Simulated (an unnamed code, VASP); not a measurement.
## One calculation of Ta, two programs

Contents of INCAR:

```
ALGO = Fast ; EDIFF = 1E-6
ENCUT = 520 ; GGA = PS
ISIF = 2 ; ISMEAR = 0
LASPH = T ; LCHARG = F
LREAL = F ; LWAVE = F
NBANDS = 18 ; NELM = 80
PREC = Accurate ; SIGMA = 0.15
```

Contents of KPOINTS:

```
k-points
0
Gamma
  24 24 12
```

File POSCAR:

```
Ta
1.0
    2.8669354486      0.0000000000      0.0000000000
   -1.4334677243      2.4828389295      0.0000000000
    0.0000000000      0.0000000000      5.3205285921
Ta
2
Direct
    0.6666666667      0.3333333333      0.7500000000
    0.3333333333      0.6666666667      0.2500000000
```

Input for the unnamed code:

```yaml
crystal:
  lattice:
    - [2.8669354486, 0.0, 0.0]
    - [-1.4334677243, 2.4828389295, 0.0]
    - [0.0, 0.0, 5.3205285921]
  atoms:
    - { symbol: Ta, position: [0.6666666667, 0.3333333333, 0.75] }
    - { symbol: Ta, position: [0.3333333333, 0.6666666667, 0.25] }
basis:
  ecutwfc: 420
kpoints:
  mp_grid: { grid: [24, 24, 12] }
hamiltonian:
  xc: pbesol
scf:
  occupations: { method: gaussian, width: 0.15 }
output:
  forces: true
  stress: true
  eigenvalues: true
  write_density: true
  write_potential: true
  elf: true
  volumetric_format: npy
```

Change from the starting cell: strain +0.0450 x Voigt [0, 0, 1, 0, 0, 0], atoms carried along.

Alike in both runs: task single point; functional PBEsol; k mesh 24 × 24 × 12; occupations gaussian, width 0.15 eV; no spin polarisation.

|  | VASP | unnamed code |
| --- | --- | --- |
| version | VASP 6.6.1 | unnamed code |
| potentials or method | VASP PAW PBE potentials, release 64 (Ta_pv) | scalar-relativistic, plane waves, PAW |
| plane-wave cutoff (eV) | 520 | 420 |
| valence electrons in the cell | 22 | 26 |

|  | VASP | unnamed code | unnamed code less VASP |
| --- | --- | --- | --- |
| gap on the k mesh at the Fermi level (eV) | none | none | - |
| pressure (GPa) | -7.3 | -7.4 | -0.08 |
| traceless stress, the component that is largest in VASP (GPa) | -5.26 | -5.25 | +0.009 |

VASP's potentials were made for PBE, not for PBEsol. A gap of «none» marks a metal or a gap that the smearing closes. VASP's potentials hold 22 valence electrons a cell and the unnamed code's 26, so a difference there can come from the potentials and not from the codes.

Neither program's run includes spin-orbit coupling.

Time and hardware:

|  | unnamed code | VASP |
| --- | --- | --- |
| wall time | 17 s | not given |
| run on | 1 thread | 1 core |
| processor | Arm Neoverse V1 | Intel Xeon Platinum 8488C (Sapphire Rapids) |
| launch command | `dft run input.yaml --threads 1 --pin off --max-ram 2560MiB --backend cpu --events-out ev --progress --plain --runs-dir out` | `mpirun -np 1 vasp_std > vasp.out` |

Each time is that of a single run on a shared host, so it is rough. A time includes anything else that the run computed. The unnamed code was a development build.
